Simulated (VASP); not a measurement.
# Li3SiN2 (P4/mmm) in VASP: a series of runs, part 2 of 2

VASP 6.6.1.

### Step 3. Relaxation of cell and atoms, PBE

This run uses another cell than the first one, of 13.93 Å³/atom.

File INCAR:

```
SYSTEM = Li3SiN2
PREC = Accurate ; ENCUT = 600
EDIFF = 1E-6 ; ISMEAR = 0
SIGMA = 0.1 ; LREAL = .FALSE.
LASPH = .TRUE. ; NELM = 60
ALGO = Normal ; ISIF = 3
LWAVE = .FALSE. ; LCHARG = .FALSE.
GGA = PE ; IBRION = 2
NSW = 90 ; EDIFFG = -0.04
```

File KPOINTS:

```
Automatic mesh
0
G
  4 4 4
  0 0 0
```

File POSCAR:

```
Li3SiN2
1.0
    4.2149283100      0.0000000000      0.0000000000
    0.0000000000      4.2149283100      0.0000000000
    0.0000000000      0.0000000000      4.7031613800
Li Si N
3 1 2
Direct
    0.5000000000      0.5000000000      0.5000000000
    0.0000000000      0.5000000000      0.5000000000
    0.5000000000      0.0000000000      0.5000000000
    0.0000000000      0.0000000000      0.0000000000
    0.0000000000      0.0000000000      0.5000000000
    0.5000000000      0.5000000000      0.0000000000
```

Potentials or basis: VASP PAW PBE potentials, release 64 (Li_sv, Si, N).

The run is started by

```
> cat potpaw_PBE.64/Li_sv/POTCAR potpaw_PBE.64/Si/POTCAR potpaw_PBE.64/N/POTCAR > POTCAR
> mpirun -np 1 vasp_std > vasp.out
```

Run time: 75 s. Hardware: 1 thread of Intel Xeon Platinum 8559C (Emerald Rapids), shared host; peak memory 0.23 GiB.

Results (log left out):

| Item | Value |
| --- | --- |
| Free energy | -26.7035 eV |
| Relaxed volume | 10.53 Å³/atom |
| Relaxed cell | a = 4.217 Å, b = 4.217 Å, c = 3.553 Å, α = 90.00°, β = 90.00°, γ = 90.00° |
| Space group after relaxing (to 0.1 Å) | P4/mmm (No. 123) |
| Energy gained by relaxing | 515.6 meV/atom |
| Ionic steps | 9 |
| Pressure after relaxing | -0.1 GPa |
| Band gap on the k mesh | zero (an odd number of electrons rules out a gap without spin polarisation) |

Stress tensor (GPa, compression positive):
```
 0.14  0.00  0.00
 0.00  0.14  0.00
 0.00  0.00 -0.51
```

The path:
```tsv
step	energy change (eV)	largest force (eV/Å)	pressure (GPa)	volume (Å³)
1	0.0000	0.0000	-15.79	83.55
2	-2.1231	0.0000	-11.04	67.81
3	-2.8461	0.0000	-1.61	59.50
4	-2.9125	0.0000	4.77	56.12
5	-2.9137	0.0000	2.82	56.93
6	-3.0148	0.0000	3.43	58.11
7	-3.0460	0.0000	4.68	59.24
8	-3.0938	0.0000	-0.25	63.36
9	-3.0938	0.0000	-0.08	63.19
```

Final structure:
```
Li Si N
1.0
     4.21711    0.00000    0.00000
     0.00000    4.21711    0.00000
     0.00000    0.00000    3.55309
Li Si N
3 1 2
Cartesian
  2.1086 2.1086 1.7765
  0.0000 2.1086 1.7765
  2.1086 0.0000 1.7765
  0.0000 0.0000 0.0000
  0.0000 0.0000 1.7765
  2.1086 2.1086 0.0000
```

Levels at points of the mesh, in eV from the Fermi level:
```csv
k point,band 8,band 9,band 10,band 11,band 12,band 13,band 14,band 15
"(0.00, 0.00, 0.00)",-5.64,-3.08,-2.06,-1.19,-1.19,3.54,4.69,4.69
"(0.50, 0.00, 0.00)",-5.12,-4.35,-2.13,-2.08,0.03,2.49,3.96,5.90
"(0.50, 0.50, 0.00)",-6.03,-2.55,-1.97,-1.17,-1.17,3.05,4.25,4.25
"(0.00, 0.00, 0.50)",-4.45,-1.96,-1.96,-1.87,0.81,2.23,2.23,3.29
"(0.50, 0.00, 0.50)",-4.26,-2.09,-1.21,-1.13,-1.12,0.53,3.05,3.67
"(0.50, 0.50, 0.50)",-4.20,-3.73,-3.73,-2.07,2.04,2.40,2.40,5.73
```

Caveat: the k points lie up to 0.44 Å⁻¹ apart in the final cell, too coarse for converged energies and pressures of a metal; the cutoff is under 1.25 times the usual one of these potentials, so pressure, stress and relaxed cells hold a basis-set (Pulay) error; the volume moved by over 15 % at a fixed basis, so the end points are rough; an odd number of electrons without spin polarisation forces a metal; a magnetic or distorted state may lie lower.

### Step 4. Relaxation of cell and atoms, PBE

This run uses another cell than the first one, of 10.68 Å³/atom.

File INCAR:

```
SYSTEM = Li3SiN2
  PREC = Accurate
  ENCUT = 600
  EDIFF = 1E-6
  ISMEAR = 0
  SIGMA = 0.1
  LREAL = .FALSE.
  LASPH = .TRUE.
  NELM = 100
  ALGO = Normal
  ISIF = 3
  LWAVE = .FALSE.
  LCHARG = .FALSE.
  GGA = PE
  IBRION = 2
  NSW = 90
  EDIFFG = -0.04
```

File KPOINTS:

```
Automatic mesh
0
G
  4 4 6
  0 0 0
```

Changes to POSCAR since step 3:

```diff
@@ -2,5 +2,5 @@
 1.0
-    4.2149283100      0.0000000000      0.0000000000
-    0.0000000000      4.2149283100      0.0000000000
-    0.0000000000      0.0000000000      4.7031613800
+    4.2561432648      0.0000000000      0.0000000000
+    0.0000000000      4.2561432648      0.0000000000
+    0.0000000000      0.0000000000      3.5391002929
 Li Si N
```

Potentials or basis: VASP PAW PBE potentials, release 64 (Li_sv, Si, N).

The run is started by

```
> cat potpaw_PBE.64/Li_sv/POTCAR potpaw_PBE.64/Si/POTCAR potpaw_PBE.64/N/POTCAR > POTCAR
> mpirun -np 1 vasp_std > vasp.out
```

OUTCAR:

```text
SYSTEM = Li3SiN2
   PREC = Accurate
   ENCUT = 600
   EDIFF = 1E-6
   ISMEAR = 0
   LREAL = .FALSE.
   LASPH = .TRUE.
   NELM = 100
   ISIF = 3
   GGA = PE
   IBRION = 2
   NSW = 90
   EDIFFG = -0.04

 ion  position               nearest neighbor table
   1  0.500  0.500  0.500-   6 1.77   6 1.77   2 2.13   3 2.13   3 2.13   2 2.13
   2  0.000  0.500  0.500-   1 2.13   5 2.13   5 2.13   1 2.13   4 2.77   4 2.77   4 2.77   4 2.77

   3  0.500  0.000  0.500-   1 2.13   5 2.13   1 2.13   5 2.13   4 2.77   4 2.77   4 2.77   4 2.77
[... 693 lines left out ...]
  -------------------------------------------------------------------------------------
  Total       -0.1931124     -0.1931124     -0.0123895      0.0000000     -0.0000000      0.0000000
  in kB       -4.8157977     -4.8157977     -0.3089660      0.0000000     -0.0000000      0.0000000
  external PRESSURE =      -3.3135205 kB  Pullay stress =       0.0000000 kB

 VOLUME and BASIS-vectors are now :
 -----------------------------------------------------------------------------
  energy-cutoff  :      600.00
  volume of cell :       64.25
      direct lattice vectors                 reciprocal lattice vectors
     4.249809149  0.000000000 -0.000000000     0.235304684 -0.000000000  0.000000000
     0.000000000  4.249809149  0.000000000    -0.000000000  0.235304684 -0.000000000
    -0.000000000  0.000000000  3.557244773     0.000000000 -0.000000000  0.281116444

 POSITION                                       TOTAL-FORCE (eV/Angst)
 -----------------------------------------------------------------------------------
      2.12490      2.12490      1.77862        -0.000000     -0.000000      0.000000
     -0.00000      2.12490      1.77862         0.000000      0.000000      0.000000
      2.12490      0.00000      1.77862         0.000000     -0.000000      0.000000
      0.00000      0.00000      0.00000         0.000000     -0.000000      0.000000
     -0.00000      0.00000      1.77862         0.000000     -0.000000      0.000000
      2.12490      2.12490     -0.00000        -0.000000      0.000000      0.000000
 -----------------------------------------------------------------------------------
    total drift:                                0.000000      0.000000      0.000000

  FREE ENERGIE OF THE ION-ELECTRON SYSTEM (eV)
  ---------------------------------------------------
  free  energy   TOTEN  =       -26.6648699646 eV

  energy  without entropy=      -26.6473209761  energy(sigma->0) =      -26.65609547

 reached required accuracy - stopping structural energy minimisation
```

CONTCAR:

```text
Li3SiN2
   1.00000000000000
     4.2498091488804475    0.0000000000000000   -0.0000000000000000
     0.0000000000000000    4.2498091488804475    0.0000000000000000
    -0.0000000000000000    0.0000000000000000    3.5572447731921590
  Li              Si              N
     3     1     2
Direct
     0.5000000000000000    0.5000000000000000    0.5000000000000000
     0.0000000000000000    0.5000000000000000    0.5000000000000000
     0.5000000000000000    0.0000000000000000    0.5000000000000000
     0.0000000000000000    0.0000000000000000    0.0000000000000000
     0.0000000000000000    0.0000000000000000    0.5000000000000000
     0.5000000000000000    0.5000000000000000    0.0000000000000000

  0.00000000E+00  0.00000000E+00  0.00000000E+00
  0.00000000E+00  0.00000000E+00  0.00000000E+00
  0.00000000E+00  0.00000000E+00  0.00000000E+00
  0.00000000E+00  0.00000000E+00  0.00000000E+00
  0.00000000E+00  0.00000000E+00  0.00000000E+00
  0.00000000E+00  0.00000000E+00  0.00000000E+00
```

It took 18 s on 1 thread of Intel Xeon Platinum 8559C (Emerald Rapids), shared host; peak memory 0.19 GiB.

What came out:

```
Free energy                           : -26.6649 eV
Relaxed volume                        : 10.71 Å³/atom
Relaxed cell                          : a = 4.250 Å, b = 4.250 Å, c = 3.557 Å, α = 90.00°, β = 90.00°, γ = 90.00°
Space group after relaxing (to 0.1 Å) : P4/mmm (No. 123)
Energy gained by relaxing             : 0.4 meV/atom
Ionic steps                           : 2
Pressure after relaxing               : -0.3 GPa
Band gap on the k mesh                : zero (an odd number of electrons rules out a gap without spin polarisation)
```

Stress tensor (GPa, compression positive):
```
-0.48  0.00  0.00
 0.00 -0.48  0.00
 0.00  0.00 -0.03
```

Step by step:
```csv
step,energy change (eV),largest force (eV/Å),pressure (GPa),volume (Å³)
1,0.0000,0.0000,0.22,64.11
2,-0.0021,0.0000,-0.33,64.25
```

Final structure:
```
Li Si N
1.0
     4.24981    0.00000    0.00000
     0.00000    4.24981    0.00000
     0.00000    0.00000    3.55724
Li Si N
3 1 2
Direct
  0.50000 0.50000 0.50000
  0.00000 0.50000 0.50000
  0.50000 0.00000 0.50000
  0.00000 0.00000 0.00000
  0.00000 0.00000 0.50000
  0.50000 0.50000 0.00000
```

Caveat: the k points lie up to 0.37 Å⁻¹ apart in the final cell, too coarse for converged energies and pressures of a metal; the cutoff is under 1.25 times the usual one of these potentials, so pressure, stress and relaxed cells hold a basis-set (Pulay) error; an odd number of electrons without spin polarisation forces a metal; a magnetic or distorted state may lie lower.

### Step 5. Summary

| task | cell | k mesh | cutoff (eV) | gap on the mesh (eV) | pressure (GPa) | relaxed volume (Å³/atom) |
| --- | --- | --- | --- | --- | --- | --- |
| single point | a = 4.242, b = 4.242, c = 3.555 Å, 6 atoms | 4 × 4 × 6 | 520 | none | - | - |
| relaxation of cell and atoms | relaxed from a = 4.215, b = 4.215, c = 4.703 Å, 6 atoms | 4 × 4 × 4 | 600 | none | -0.1 | 10.53 |
| relaxation of cell and atoms | relaxed from a = 4.256, b = 4.256, c = 3.539 Å, 6 atoms | 4 × 4 × 6 | 600 | none | -0.3 | 10.71 |

Alike in all rows: level PBE; potentials or basis VASP PAW PBE potentials, release 64 (Li_sv, Si, N); no spin polarisation; smearing gaussian 0.1 eV.

Caveats: all runs use coarse meshes; the cutoff is under 1.25 times the usual one of these potentials, so pressure, stress and relaxed cells hold a basis-set (Pulay) error; an odd number of electrons without spin polarisation forces a metal; a magnetic or distorted state may lie lower; the volume moved by over 15 % at a fixed basis, so the end points are rough (at least some runs).

Total energies depend on the potentials used, so only differences within one code and one set of settings carry meaning.
